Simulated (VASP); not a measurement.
PaF2: relaxation of shape and atoms at fixed volume with PBE+U

Crystal: PaF2.

```
Pa F
1.0
     1.87798    1.08425    5.67783
    -1.87798    1.08425    5.67783
     0.00000   -2.16850    5.67783
Pa F
1 2
Direct
  0.00000 0.00000 0.00000
  0.25200 0.25200 0.25200
  0.74800 0.74800 0.74800
```

* Program: VASP 6.6.1
* Task: relaxation of shape and atoms at fixed volume
* Functional: PBE
* Potentials or basis: VASP PAW PBE potentials, release 64 (Pa, F)
* Cutoff: 600 eV
* k mesh: 6 × 6 × 6
* Occupations: gaussian, width 0.05 eV
* Spin: collinear spin
* Starting moments: [1.92, 0.0, 0.0] μB
* Hubbard terms: Pa f U = 3.0 eV
* Dipole correction: no
* Further INCAR settings: ALGO = Normal; EDIFF = 1e-06; IBRION = 2; EDIFFG = -0.04; NSW = 60; ISIF = 4

* Energy gained by relaxing: 227.1 meV/atom
* Ionic steps: 10
* Pressure after relaxing: -3.3 GPa
* Largest force after relaxing: 0.005 eV/Å
* Net moment: 1.11 μB per cell
* Site moments: Pa +1.06; F -0.00 μB
* Valence electrons inside the program's atomic spheres: Pa 10.61; F 6.08

Forces in eV/Å, atoms in the order of the input:
```
Pa   0.000  0.000  0.000
F    0.000  0.000  0.005
F    0.000  0.000 -0.005
```

Stress tensor (GPa, compression positive):
```
-3.42  0.00  0.00
 0.00 -3.42  0.00
 0.00  0.00 -3.00
```

The path:
```csv
step,energy change (eV),largest force (eV/Å),pressure (GPa),volume (Å³)
1,0.0000,0.2510,-5.87,69.37
2,-0.1638,0.0100,-5.81,69.37
3,-0.4088,0.7294,-8.73,69.37
4,1.0909,3.2590,-13.59,69.37
5,-0.2046,1.0653,-10.45,69.37
6,-0.3402,1.0315,-9.12,69.37
7,-0.5391,0.9742,-5.52,69.37
8,-0.5847,0.9601,-6.82,69.37
9,-0.6798,0.1143,-2.75,69.37
10,-0.6812,0.0048,-3.28,69.37
```

Final structure:
```xyz
3
Lattice="1.6674 0.9627 7.2022 -1.6674 0.9627 7.2022 0.0000 -1.9254 7.2022" Properties=species:S:1:pos:R:3 pbc="T T T"
Pa    0.0000    0.0000    0.0000
F     0.0000    0.0000    5.6060
F     0.0000    0.0000   16.0006
```

Levels at points of the mesh, in eV from the Fermi level:
Spin up:
```tsv
k point	band 12	band 13	band 14	band 15	band 16	band 17
(0.00, 0.00, 0.00)	-6.01	-1.17	0.30	0.43	1.52	1.81
(0.50, 0.00, 0.00)	-5.71	-1.51	-1.06	1.01	1.30	1.93
(0.50, 0.50, 0.00)	-5.74	-1.51	-1.06	1.01	1.31	1.92
(0.50, 0.50, 0.50)	-6.01	-1.09	0.30	0.43	1.80	1.83
```
Spin down:
| k point | band 9 | band 10 | band 11 | band 12 | band 13 | band 14 | band 15 | band 16 | band 17 | band 18 |
| --- | --- | --- | --- | --- | --- | --- | --- | --- | --- | --- |
| (0.00, 0.00, 0.00) | -6.40 | -6.17 | -5.99 | -5.99 | -0.78 | 0.86 | 1.63 | 2.13 | 2.28 | 2.28 |
| (0.50, 0.00, 0.00) | -6.56 | -6.16 | -5.86 | -5.68 | -1.14 | 1.44 | 1.76 | 2.05 | 2.36 | 3.14 |
| (0.50, 0.50, 0.00) | -6.56 | -6.14 | -5.86 | -5.72 | -1.15 | 1.44 | 1.77 | 2.05 | 2.36 | 3.14 |
| (0.50, 0.50, 0.50) | -6.40 | -6.26 | -5.99 | -5.99 | -0.70 | 0.86 | 2.12 | 2.28 | 2.28 | 2.60 |

Eigenvalues of the final occupation matrices:
```tsv
site	spin	trace	eigenvalues
site 1 f	1	1.15	0.01 0.01 0.02 0.06 0.06 0.12 0.85
site 1 f	2	0.21	0.01 0.01 0.01 0.02 0.05 0.05 0.06
```

It took 40 min on 1 thread of Intel(R) Xeon(R) 6975P-C (Granite Rapids), on a shared host, peak memory 0.58 GiB.

Caveat: a cell axis changed by over 15 % at a fixed basis, so the end point is rough; spin-orbit coupling is left out, which moves the levels of the heavy elements.
